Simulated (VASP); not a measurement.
Runs of VASP 6.6.1 on HgTe. The structure is that of space group R3m (No. 160), or close to it. The cells are those of the table. 

| cell | gap on the mesh (eV) | pressure (GPa) | largest force (eV/Å) |
| --- | --- | --- | --- |
| a = 4.061 Å, 2 atoms | none | 76.2 | 52.19 |
| a = 4.093 Å, angles 82.7°, 2 atoms | none | 38.7 | (a) |
| a = 6.267 Å, angles 33.6°, 2 atoms | none | 17.0 | (c) |
| a = 5.236 Å, angles 45.7°, 2 atoms | none | 9.0 | 1.21 |
| a = 4.181 Å, angles 75.3°, 2 atoms | none | 16.0 | (b) |

Alike in all rows: task single point; level PBEsol; potentials or basis VASP PAW PBE potentials, release 64 (Hg, Te); no spin polarisation; k mesh 14 × 14 × 14; cutoff (eV) 520; smearing gaussian 0.15 eV.

Q: Estimate the missing entries.

A: (a) 23.42; (b) 8.90; (c) 3.62.

Caveats: the PAW data sets were made with another functional, which shifts forces and pressure a little; spin-orbit coupling is left out, which moves the levels of the heavy elements.

A k mesh can miss the band edges, and the runs leave out spin-orbit coupling on Hg, Te.

A gap of «none» marks levels without a gap at the run's occupations.

Timing: 5 timed runs behind this (PBEsol single point; inputs of 2 atoms) took 5 to 19 min of wall time each (median 6.9 min), on one MPI rank of Intel Xeon Platinum 8488C (Sapphire Rapids). Launch command: `mpirun -np 1 vasp_std > vasp.out`. The hosts were shared, so the times are rough.
